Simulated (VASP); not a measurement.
# FeS2 (Pnnm) in VASP: a series of runs, part 2 of 2

VASP 6.6.1. The steps go on from the part before.

## 4. Single point, r2SCAN (12.67 Å³/atom)

This run uses another cell than the first one, of 12.67 Å³/atom.

Input file POSCAR:

```
FeS2
1.0
    4.3403593140      0.0000000000      0.0000000000
    0.0000000000      5.2903131847      0.0000000000
    0.0000000000      0.0000000000      3.3102534656
Fe S
2 4
Direct
    0.5000000000      0.5000000000      0.5000000000
    0.0000000000      0.0000000000      0.0000000000
    0.2990463072      0.8778422783      0.5000000000
    0.7009536928      0.1221577217      0.5000000000
    0.2009536928      0.3778422783      0.0000000000
    0.7990463072      0.6221577217      0.0000000000
```

Input file INCAR.step1:

```
ALGO = Normal
EDIFF = 1E-5
ENCUT = 660
GGA = PE
GGA_COMPAT = F
ISMEAR = 0
LASPH = T
LCHARG = F
LREAL = F
LWAVE = T
NBANDS = 29
NELM = 120
PREC = Accurate
SIGMA = 0.01
```

Input file INCAR.step2:

```
ALGO = Normal
EDIFF = 1E-6
ENCUT = 660
GGA_COMPAT = F
ISIF = 2
ISMEAR = 0
ISTART = 1
LASPH = T
LCHARG = T
LELF = T
LMIXTAU = T
LREAL = F
LVHAR = T
LWAVE = F
METAGGA = R2SCAN
NBANDS = 29
NELM = 120
PREC = Accurate
SIGMA = 0.01
```

Input file KPOINTS:

```
k-points
0
Gamma
  6 4 6
```

Potentials or basis: VASP PAW PBE potentials, release 64 (Fe, S).

Run with:

```
$ cat potpaw_PBE.64/Fe/POTCAR potpaw_PBE.64/S/POTCAR > POTCAR
$ cp INCAR.step1 INCAR
$ mpirun -np 1 vasp_std > vasp.out
$ cp INCAR.step2 INCAR
$ mpirun -np 1 vasp_std > vasp.out
```

OUTCAR:

```text
EDIFF = 1E-6
   ENCUT = 660
   ISIF = 2
   ISMEAR = 0
   ISTART = 1
   LASPH = T
   LREAL = F
   METAGGA = R2SCAN
   NELM = 120
   PREC = Accurate

 ion  position               nearest neighbor table
   1  0.500  0.500  0.500-   3 2.18   4 2.18   5 2.20   6 2.20   5 2.20   6 2.20
   2  0.000  0.000  0.000-   5 2.18   6 2.18   3 2.20   4 2.20   3 2.20   4 2.20
   3  0.299  0.878  0.500-   4 2.17   1 2.18   2 2.20   2 2.20
   4  0.701  0.122  0.500-   3 2.17   1 2.18   2 2.20   2 2.20
   5  0.201  0.378  0.000-   6 2.17   2 2.18   1 2.20   1 2.20
   6  0.799  0.622  0.000-   5 2.17   2 2.18   1 2.20   1 2.20

  LATTYP: Found a simple orthorhombic cell.
 ALAT       =     3.3102534656
 B/A-ratio  =     1.3111863968
 C/A-ratio  =     1.5981595487

  Lattice vectors:

 A1 = (   0.0000000000,   0.0000000000,   3.3102534656)
 A2 = (   4.3403593140,   0.0000000000,   0.0000000000)
 A3 = (   0.0000000000,   5.2903131847,   0.0000000000)

Analysis of symmetry for initial positions (statically):
=====================================================================
 Subroutine PRICEL returns:
 Original cell was already a primitive cell.

 Routine SETGRP: Setting up the symmetry group for a
 simple orthorhombic supercell.

 Subroutine GETGRP returns: Found  8 space group operations
 (whereof  4 operations were pure point group operations)
 out of a pool of  8 trial point group operations.

The static configuration has the point symmetry C_2h.
 The point group associated with its full space group is D_2h.

Analysis of symmetry for dynamics (positions and initial velocities):
=====================================================================
 Subroutine PRICEL returns:
 Original cell was already a primitive cell.

 Routine SETGRP: Setting up the symmetry group for a
 simple orthorhombic supercell.

 Subroutine GETGRP returns: Found  8 space group operations
 (whereof  4 operations were pure point group operations)
 out of a pool of  8 trial point group operations.

The dynamic configuration has the point symmetry C_2h.
 The point group associated with its full space group is D_2h.

 Subroutine INISYM returns: Found  8 space group operations
 (whereof  4 operations are pure point group operations),
 and found     1 'primitive' translations

----------------------------------------------------------------------------------------

                                     Primitive cell

  volume of cell :      76.0096

  direct lattice vectors                    reciprocal lattice vectors
     4.340359314  0.000000000  0.000000000     0.230395672  0.000000000  0.000000000
     0.000000000  5.290313185  0.000000000     0.000000000  0.189024726  0.000000000
     0.000000000  0.000000000  3.310253466     0.000000000  0.000000000  0.302091671

  length of vectors
     4.340359314  5.290313185  3.310253466     0.230395672  0.189024726  0.302091671

  position of ions in fractional coordinates (direct lattice)
     0.500000000  0.500000000  0.500000000
     0.000000000  0.000000000  0.000000000
     0.299046307  0.877842278  0.500000000
     0.700953693  0.122157722  0.500000000
     0.200953693  0.377842278  0.000000000
[... 38 lines left out ...]
            Coordinates               Weight
  0.000000  0.000000  0.000000      1.000000
  0.166667  0.000000  0.000000      2.000000
  0.333333  0.000000  0.000000      2.000000
  0.500000  0.000000  0.000000      1.000000
  0.000000  0.250000  0.000000      2.000000
  0.166667  0.250000  0.000000      4.000000
[... 16 lines left out ...]
  0.333333  0.500000  0.166667      4.000000
  0.500000  0.500000  0.166667      2.000000
 [... further k-points ...]
   k-points           NKPTS =     48   k-points in BZ     NKDIM =     48   number of bands    NBANDS=     29
   number of dos      NEDOS =    301   number of ions     NIONS =      6
   total plane-waves  NPLWV =  48384
   dimension x,y,z NGX =    36 NGY =   48 NGZ =   28
   dimension x,y,z NGXF=    72 NGYF=   96 NGZF=   56
   ions per type =               2   4
   NGX,Y,Z   is equivalent  to a cutoff of  13.79, 15.08, 14.06 a.u.
   NGXF,Y,Z  is equivalent  to a cutoff of  27.58, 30.17, 28.12 a.u.
 SYSTEM =  unknown system
   PREC   = accura    normal or accurate (medium, high low for compatibility)
   ISTART =      1    job   : 0-new  1-cont  2-samecut
   ICHARG =      0    charge: 1-file 2-atom 10-const
   ISPIN  =      1    spin polarized calculation?
   LNONCOLLINEAR =      F non collinear calculations
   LSORBIT =      F    spin-orbit coupling
   LASPH  =      T    aspherical Exc in radial PAW
   ENCUT  =  660.0 eV  48.51 Ry    6.96 a.u.   9.09 11.08  6.93*2*pi/ulx,y,z
   NELM   =    120;   NELMIN=  2; NELMDL=  0     # of ELM steps
   EDIFF  = 0.1E-05   stopping-criterion for ELM
   LREAL  =      F    real-space projection
   EDIFFG = 0.1E-04   stopping-criterion for IOM
   NSW    =      0    number of steps for IOM
   IBRION =     -1    ionic relax: 0-MD 1-quasi-New 2-CG
   NFREE  =      0    steps in history (QN), initial steepest desc. (CG)
   ISIF   =      2    stress and relaxation
   ISYM   =      2    0-nonsym 1-usesym 2-fastsym
   POTIM  = 0.5000    time-step for ionic-motion
   TEBEG  =    0.0;   TEEND  =   0.0 temperature during run
   PSTRESS=    0.0 pullay stress
   NELECT =      40.0000    total number of electrons
   NUPDOWN=      -1.0000    fix difference up-down
   EMIN   =  10.00;   EMAX   =-10.00  energy-range for DOS
   EFERMI =   0.00;   METHOD = LEGACY
   ISMEAR =     0;   SIGMA  =   0.01  broadening in eV -4-tet -1-fermi 0-gaus
   EFERMI_NEDOS =   21; number of points for ismear=-14 and -15
   IALGO  =     38    algorithm
   IMIX   =      4    mixing-type and parameters
     AMIX     =   0.40;   BMIX     =  1.00
     AMIX_MAG =   1.60;   BMIX_MAG =  1.00
  volume/ion in A,a.u.               =      12.67        85.49
  Fermi-wavevector in a.u.,A,eV,Ry     =   1.321718  2.497684 23.768532  1.746938
  Thomas-Fermi vector in A             =   2.451451
   LORBIT       =      0    0 simple, 1 ext, 2 COOP (PROOUT), +10 PAW based schemes
   METAGGA = R2SCAN    functional components
   LHFCALC =     F    Hartree Fock is set to
   AEXX    =    0.0000 exact exchange contribution
   IVDW    =     0    specifies the selected vdW correction
   LEPSILON=     F    determine dielectric tensor
   LRPA    =     F    only Hartree local field effects (RPA)
 non-spin polarized calculation
 Gauss-broadening in eV      SIGMA  =   0.01
  energy-cutoff  :      660.00
  volume of cell :       76.01
 maximum number of plane-waves:      2952
   NGX = 19   NGY = 23   NGZ = 13

 number of electron      39.9999999 magnetization

 Free energy of the ion-electron system (eV)
  ---------------------------------------------------
  ext. energy  EPLUGINS =         0.00000000
  ---------------------------------------------------
  free energy    TOTEN  =       -63.70706315 eV

  energy without entropy =      -63.70706315  energy(sigma->0) =      -63.70706315

 E-fermi :   8.5850     XC(G=0): -12.8120

 val. band max:        8.4692547397   @ k =   0.3333   0.0000   0.0000
 cond. band min:      10.0121675245   @ k =   0.0000   0.5000   0.5000
 fundamental gap:      1.5429127848
 Fermi energy:         8.5850401041

 k-point     1 :       0.0000    0.0000    0.0000
  band No.  band energies     occupation
      1      -9.6228      2.00000
      2      -7.0272      2.00000
      3      -4.6782      2.00000
      4      -3.8125      2.00000
      5       0.1299      2.00000
      6       1.9246      2.00000
[... 757 lines left out ...]
     28      16.0556      0.00000
     29      16.8298      0.00000

 [... further k-points ...]

------------------------ aborting loop because EDIFF is reached ----------------------------------------

  FORCE on cell =-STRESS in cart. coord.  units (eV):
  Direction    XX          YY          ZZ          XY          YZ          ZX
  --------------------------------------------------------------------------------------
  -------------------------------------------------------------------------------------
  Total        5.0953587      5.5433710      5.3207111      0.0000000      0.0000000      0.0000000
  in kB      107.4031532    116.8466365    112.1532718      0.0000000      0.0000000      0.0000000
  external PRESSURE =     112.1343538 kB  Pullay stress =       0.0000000 kB

 VOLUME and BASIS-vectors are now :
 -----------------------------------------------------------------------------
  energy-cutoff  :      660.00
  volume of cell :       76.01
      direct lattice vectors                 reciprocal lattice vectors
     4.340359314  0.000000000  0.000000000     0.230395672  0.000000000  0.000000000
     0.000000000  5.290313185  0.000000000     0.000000000  0.189024726  0.000000000
     0.000000000  0.000000000  3.310253466     0.000000000  0.000000000  0.302091671

 POSITION                                       TOTAL-FORCE (eV/Angst)
 -----------------------------------------------------------------------------------
      2.17018      2.64516      1.65513         0.000000      0.000000      0.000000
      0.00000      0.00000      0.00000         0.000000      0.000000      0.000000
      1.29797      4.64406      1.65513         0.093666     -0.010085      0.000000
      3.04239      0.64625      1.65513        -0.093666      0.010085      0.000000
      0.87221      1.99890      0.00000        -0.093666     -0.010085      0.000000
      3.46815      3.29141      0.00000         0.093666      0.010085     -0.000000
 -----------------------------------------------------------------------------------
    total drift:                                0.000000      0.000000      0.000000

  FREE ENERGIE OF THE ION-ELECTRON SYSTEM (eV)
  ---------------------------------------------------
  free  energy   TOTEN  =       -63.7070631505 eV

  energy  without entropy=      -63.7070631505  energy(sigma->0) =      -63.70706315
```

Run time: 10 min. Hardware: 1 thread of Oxide Virtual Turin-like, shared host; peak memory 0.27 GiB.

Results:

```yaml
Free_energy: -63.7071 eV
Pressure: 11.2 GPa
Largest_force: 0.094 eV/Å
Band_gap_on_the_k_mesh: 1.54 eV (least direct gap 1.78 eV)
```

Forces on the atoms (eV/Å):
```
Fe   0.000  0.000  0.000
Fe   0.000  0.000  0.000
S    0.094 -0.010  0.000
S   -0.094  0.010  0.000
S   -0.094 -0.010  0.000
S    0.094  0.010  0.000
```

Stress tensor (GPa, compression positive):
```
10.74  0.00  0.00
 0.00 11.68  0.00
 0.00  0.00 11.22
```

Caveat: the cell stands under pressure; the PAW data sets were made with another functional, which shifts forces and pressure a little.

## 5. Single point, r2SCAN (13.07 Å³/atom)

This run uses another cell than the first one, of 13.07 Å³/atom.

POSCAR, as its differences from that of step 4:

```diff
@@ -2,5 +2,5 @@
 1.0
-    4.3403593140      0.0000000000      0.0000000000
-    0.0000000000      5.2903131847      0.0000000000
-    0.0000000000      0.0000000000      3.3102534656
+    4.3860506645      0.0000000000      0.0000000000
+    0.0000000000      5.3460047846      0.0000000000
+    0.0000000000      0.0000000000      3.3451007998
 Fe S
```

Input file INCAR.step1:

```
SYSTEM = FeS2
ALGO     = Normal         ! electronic algorithm
EDIFF    = 1E-5           ! SCF threshold, eV
ENCUT    = 660            ! plane-wave cutoff, eV
GGA      = PE             ! functional
GGA_COMPAT= .False.      
ISMEAR   = 0              ! smearing method
LASPH    = .True.         ! aspherical terms in the spheres
LCHARG   = .False.        ! write CHGCAR
LREAL    = .False.        ! projectors in reciprocal space
LWAVE    = .True.         ! write WAVECAR
NBANDS   = 29             ! bands
NELM     = 120            ! most SCF steps
PREC     = Accurate       ! precision mode
SIGMA    = 0.01           ! smearing width, eV
```

Input file INCAR.step2:

```
SYSTEM = FeS2
ALGO     = Normal         ! electronic algorithm
EDIFF    = 1E-6           ! SCF threshold, eV
ENCUT    = 660            ! plane-wave cutoff, eV
GGA_COMPAT= .False.      
ISIF     = 2              ! what is computed and relaxed
ISMEAR   = 0              ! smearing method
ISTART   = 1            
LASPH    = .True.         ! aspherical terms in the spheres
LCHARG   = .False.        ! write CHGCAR
LMIXTAU  = .True.       
LREAL    = .False.        ! projectors in reciprocal space
LWAVE    = .False.        ! write WAVECAR
METAGGA  = R2SCAN         ! meta-GGA
NBANDS   = 29             ! bands
NELM     = 120            ! most SCF steps
PREC     = Accurate       ! precision mode
SIGMA    = 0.01           ! smearing width, eV
```

Input file KPOINTS:

```
k-points
0
Gamma
  6 4 6
  0 0 0
```

Run with:

```
$ cat potpaw_PBE.64/Fe/POTCAR potpaw_PBE.64/S/POTCAR > POTCAR
$ cp INCAR.step1 INCAR
$ mpirun -np 1 vasp_std > vasp.out
$ cp INCAR.step2 INCAR
$ mpirun -np 1 vasp_std > vasp.out
```

Wall time 15 min (1 thread of Oxide Virtual Turin-like, shared host); peak memory 0.28 GiB.

Results (log left out):

| Quantity | Value |
| --- | --- |
| Free energy | -63.8306 eV |
| Pressure | 5.1 GPa |
| Largest force | 0.075 eV/Å |
| Band gap on the k mesh | 1.48 eV (least direct gap 1.72 eV) |

Forces on the atoms (eV/Å):
```
Fe   0.000  0.000  0.000
Fe   0.000  0.000  0.000
S    0.074  0.014  0.000
S   -0.074 -0.014  0.000
S   -0.074  0.014  0.000
S    0.074 -0.014  0.000
```

Stress tensor (GPa, compression positive):
```
4.81 0.00 0.00
0.00 5.32 0.00
0.00 0.00 5.19
```

Levels at points of the mesh, in eV from the valence-band top:
```csv
k point,band 16,band 17,band 18,band 19,band 20,band 21,band 22,band 23,band 24,band 25
"(0.00, 0.00, 0.00)",-1.11,-1.01,-0.79,-0.75,-0.40,1.58,1.91,3.34,3.67,4.01
"(0.50, 0.00, 0.00)",-1.23,-0.70,-0.70,-0.01,-0.01,2.28,2.28,2.41,2.41,3.28
"(0.00, 0.50, 0.00)",-1.05,-0.86,-0.86,-0.34,-0.34,1.55,1.55,2.95,2.95,3.51
"(0.50, 0.50, 0.00)",-1.32,-1.14,-1.14,-0.89,-0.89,1.89,1.89,2.43,2.43,3.76
"(0.00, 0.00, 0.50)",-1.37,-0.95,-0.95,-0.47,-0.47,2.09,2.09,2.20,2.20,2.65
"(0.50, 0.00, 0.50)",-0.99,-0.78,-0.78,-0.43,-0.43,2.02,2.02,2.53,2.53,4.23
"(0.00, 0.50, 0.50)",-1.83,-1.47,-1.47,-0.45,-0.45,1.48,1.48,2.67,2.67,3.58
"(0.50, 0.50, 0.50)",-1.44,-0.64,-0.64,-0.44,-0.44,2.09,2.09,2.68,2.68,3.21
```

Caveat: the cell stands under pressure; the PAW data sets were made with another functional, which shifts forces and pressure a little. Spin polarisation is off, so any magnetic state and its effect on volume and gap are missing.

## 6. Summary

```tsv
cell	k mesh	gap on the mesh (eV)	pressure (GPa)	largest force (eV/Å)
a = 4.518, b = 5.506, c = 3.446 Å, 6 atoms	6 × 4 × 6	1.29	-8.0	0.09
a = 4.431, b = 5.401, c = 3.379 Å, 6 atoms	6 × 6 × 8	1.41	0.0	0.07
a = 4.340, b = 5.290, c = 3.310 Å, 6 atoms	6 × 4 × 6	1.54	11.2	0.09
a = 4.386, b = 5.346, c = 3.345 Å, 6 atoms	6 × 4 × 6	1.48	5.1	0.07
```

Alike in all rows: task single point; level r2SCAN; potentials or basis VASP PAW PBE potentials, release 64 (Fe, S); no spin polarisation; cutoff (eV) 660; smearing gaussian 0.01 eV.

Caveats: the PAW data sets were made with another functional, which shifts forces and pressure a little; the cell stands under pressure (at least some runs); the cell stands under tension (at least some runs).

Absolute energies hang on the potentials; compare differences alone.
